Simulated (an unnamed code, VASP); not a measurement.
## Ta: VASP beside the unnamed code

```
Ta
1.0
     2.81819    0.00000    0.00000
    -0.93940    2.65701    0.00000
     0.00000    0.00000   20.60210
Ta
3
Direct
  0.00000 0.00000 0.39182
  0.50000 0.50000 0.50000
  0.00000 0.00000 0.60818
```

Alike in both runs: functional LDA; k mesh 15 × 15 × 1; occupations fermi-dirac, width 0.1 eV; no spin polarisation.

The unnamed code relaxed the structure, and its values are those at the end. VASP's run is a single point on that final structure, the one shown.

```csv
,VASP,unnamed code
version,VASP 6.6.1,unnamed code
potentials or method,"VASP PAW LDA potentials, release 64 (Ta_pv)","PAW with the unnamed code's default frozen-core files, scalar-relativistic"
plane-wave cutoff (eV),520,420
valence electrons in the cell,33,39
```

|  | VASP | unnamed code | unnamed code less VASP |
| --- | --- | --- | --- |
| rms of the force components (eV/Å) | 0.025 | 0.002 | -0.0229 |

LDA's correlation is that of Perdew and Zunger in VASP and of Perdew and Wang (1992) in the unnamed code. VASP's potentials hold 33 valence electrons a cell and the unnamed code's 39, so a difference there can come from the potentials and not from the codes. The unnamed code's warnings: stress scf threshold loose.

Spin-orbit coupling is off throughout.

How long it took:

|  | VASP | unnamed code |
| --- | --- | --- |
| wall time | not given | 50 s |
| run on | 1 core | 1 thread |
| processor | Intel Xeon Platinum 8259CL (Skylake/Cascade Lake) | Intel Xeon 6975P-C (Granite Rapids) |
| launch command | `mpirun -np 1 vasp_std > vasp.out` | `dft run input.yaml --threads 1 --pin off --max-ram 3584MiB --backend cpu --events-out ev --progress --plain --runs-dir out` |

Each run was timed once on a host shared with other jobs, which can slow it. The unnamed code's time covers its whole relaxation, of 5 steps. The unnamed code was a development build. These times show the scale of the cost.
